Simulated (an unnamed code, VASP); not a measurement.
**Two plane-wave programs on ZrInF3**

File INCAR:

```
SYSTEM = ZrInF3
PREC     = Accurate       ! precision mode
ENCUT    = 600            ! plane-wave cutoff, eV
EDIFF    = 1E-6           ! SCF threshold, eV
ISMEAR   = 0              ! smearing method
SIGMA    = 0.1            ! smearing width, eV
LREAL    = .FALSE.        ! projectors in reciprocal space
LASPH    = .TRUE.         ! aspherical terms in the spheres
NELM     = 100            ! most SCF steps
ALGO     = Normal         ! electronic algorithm
ISIF     = 3              ! what is computed and relaxed
LWAVE    = .FALSE.        ! write WAVECAR
LCHARG   = .FALSE.        ! write CHGCAR
GGA      = PE             ! functional
IBRION   = 2              ! ionic algorithm
NSW      = 90             ! ionic steps
EDIFFG   = -0.04          ! ionic threshold
```

File KPOINTS:

```
regular mesh
0
G
  4 4 4
  0 0 0
```

POSCAR

```
ZrInF3
1.0
    3.9833973000      0.0000000000      0.0000000000
    0.0000000000      3.9833973000      0.0000000000
    0.0000000000      0.0000000000      3.9833973000
Zr In F
1 1 3
Direct
    0.0000000000      0.0000000000      0.9668639500
    0.5000000000      0.5000000000      0.4668639500
    0.0000000000      0.5000000000      0.0000000000
    0.5000000000      0.0000000000      0.0000000000
    0.0000000000      0.0000000000      0.5000000000
```

Input for the unnamed code:

```yaml
crystal:
  lattice:
    - [3.9833973, 0.0, 0.0]
    - [0.0, 3.9833973, 0.0]
    - [0.0, 0.0, 3.9833973]
  atoms:
    - { symbol: Zr, position: [0.0, 0.0, 0.96686395] }
    - { symbol: In, position: [0.5, 0.5, 0.46686395] }
    - { symbol: F, position: [0.0, 0.5, 0.0] }
    - { symbol: F, position: [0.5, 0.0, 0.0] }
    - { symbol: F, position: [0.0, 0.0, 0.5] }
basis:
  ecutwfc: 420
kpoints:
  mp_grid: { grid: [4, 4, 4] }
hamiltonian:
  xc: pbe
scf:
  occupations: { method: gaussian, width: 0.1 }
  lower_state_search: "off"
output:
  forces: true
  stress: true
  eigenvalues: true
relax:
  adjacent_minimum: "off"
  f_tol: 0.04
  max_steps: 70
  cell: { stress_tol: 0.4 }
```

Alike in both runs: task relaxation of cell and atoms; functional PBE; k mesh 4 × 4 × 4; occupations gaussian, width 0.1 eV; no spin polarisation.

|  | VASP | unnamed code |
| --- | --- | --- |
| version | VASP 6.6.1 | unnamed code |
| potentials or method | VASP PAW PBE potentials, release 64 (Zr_sv, In_d, F) | scalar-relativistic, plane waves, PAW |
| plane-wave cutoff (eV) | 600 | 420 |
| valence electrons in the cell | 46 | 46 |

VASP gave:

```
gap on the k mesh at the Fermi level, each at its own relaxed structure (eV)  : none
relaxed volume (Å³/atom)                                                      : 17.10
relaxed length of the cell vector where the two differ most in proportion (Å) : 4.393
```

Question: Which values does the unnamed code return?

Answer: gap on the k mesh at the Fermi level, each at its own relaxed structure (eV): none; relaxed volume (Å³/atom): 21.87; relaxed length of the cell vector where the two differ most in proportion (Å): 6.459.

A gap of «none» marks a metal or a gap that the smearing closes. One of these differences is far larger than is usual between the two programs; its cause wasn't traced.

The k mesh is coarse, so the values compare programs but aren't converged. Noted on VASP's run: the volume moved by over 15 %.

Time and hardware:

- unnamed code: 6.6 min of wall time on 1 thread of an Arm Neoverse N1, started by `dft run input.yaml --threads 1 --pin off --max-ram 2560MiB --backend cpu --events-out ev --progress --plain --runs-dir out`.

Each run was timed once on a shared host, so it is rough. The unnamed code's time covers its whole relaxation, of 46 steps. The unnamed code was a development build.
